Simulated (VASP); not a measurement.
Write the native input for VASP 6.6.1 that does the following.

```yaml
Task: single point
Functional: PBE
Potentials_or_basis: VASP PAW PBE potentials, release 64 (Pt, Co, O)
Cutoff: 520 eV
k_mesh: 11 × 11 × 11
Occupations: fermi-dirac, width 0.05 eV
Spin: no spin polarisation
Dipole_correction: no
Further_INCAR_settings: ALGO = Normal; EDIFF = 1e-06; NBANDS = 24
```

The structure of CoPtO2 lies in POSCAR:

```
CoPtO2
1.0
    1.4122699173      0.8153744169      5.9393891094
   -1.4122699173      0.8153744169      5.9393891094
    0.0000000000     -1.6307488338      5.9393891094
Pt Co O
1 1 2
Direct
    0.0000000000      0.0000000000      0.0000000000
    0.5000000000      0.5000000000      0.5000000000
    0.1122440300      0.1122440300      0.1122440300
    0.8877559700      0.8877559700      0.8877559700
```

The input as run:

INCAR

```
PREC = Accurate
ENCUT = 520
EDIFF = 1E-6
ISMEAR = -1
SIGMA = 0.05
LREAL = False
LASPH = True
NELM = 100
ALGO = Normal
ISIF = 2
LWAVE = False
LCHARG = True
GGA = PE
LELF = True
LVHAR = True
NBANDS = 24
```

KPOINTS

```
Automatic mesh
0
Gamma
  11 11 11
```

Potentials or basis: VASP PAW PBE potentials, release 64 (Pt, Co, O).

Command:

```sh
$ cat potpaw_PBE.64/Pt/POTCAR potpaw_PBE.64/Co/POTCAR potpaw_PBE.64/O/POTCAR > POTCAR
$ mpirun -np 1 vasp_std > vasp.out
```

Results of the run:

* Pressure: 6.0 GPa
* Largest force: 0.110 eV/Å
* Band gap on the k mesh: zero (an odd number of electrons rules out a gap without spin polarisation)

Caveat: the cell stands under pressure; spin-orbit coupling is left out, which moves the levels of the heavy elements; an odd number of electrons without spin polarisation forces a metal; a magnetic or distorted state may lie lower; the run has no spin polarisation; semilocal functionals often make such compounds metallic where correlation or magnetic order opens a gap, which also shifts bond lengths.

It took 4.3 min on 1 thread of Intel(R) Xeon(R) 6975P-C (Granite Rapids), with other jobs on the host, peak memory 0.43 GiB.
